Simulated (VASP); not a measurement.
**CdI: single point with r2SCAN**

CdI:

```xyz
2
Lattice="3.8614 0.0000 0.0000 0.0000 3.8614 0.0000 0.0000 0.0000 3.8614" Properties=species:S:1:pos:R:3 pbc="T T T"
I     0.0000    0.0000    0.0000
Cd    1.9307    1.9307    1.9307
```

* Program: VASP 6.6.1
* Task: single point
* Functional: r2SCAN
* Potentials or basis: VASP PAW PBE potentials, release 64 (I, Cd)
* Cutoff: 550 eV
* k mesh: 7 × 7 × 7
* Occupations: methfessel-paxton, width 0.0221 eV
* Spin: no spin polarisation

| Item | Value |
| --- | --- |
| Pressure | 1.7 GPa |
| Band gap on the k mesh | zero (an odd number of electrons rules out a gap without spin polarisation) |

Levels at points of the mesh, in eV from the Fermi level:
| k point | band 6 | band 7 | band 8 | band 9 | band 10 | band 11 | band 12 | band 13 |
| --- | --- | --- | --- | --- | --- | --- | --- | --- |
| (0.00, 0.00, 0.00) | -8.54 | -2.43 | -2.43 | -2.43 | -1.82 | 5.13 | 5.13 | 8.88 |

Run time: 69 s on 1 thread of Intel Xeon 8481C, with other jobs on the host, peak memory 0.18 GiB.

Caveat: the PAW data sets were made with another functional, which shifts forces and pressure a little; spin-orbit coupling is left out, which moves the levels of the heavy elements; an odd number of electrons without spin polarisation forces a metal; a magnetic or distorted state may lie lower.
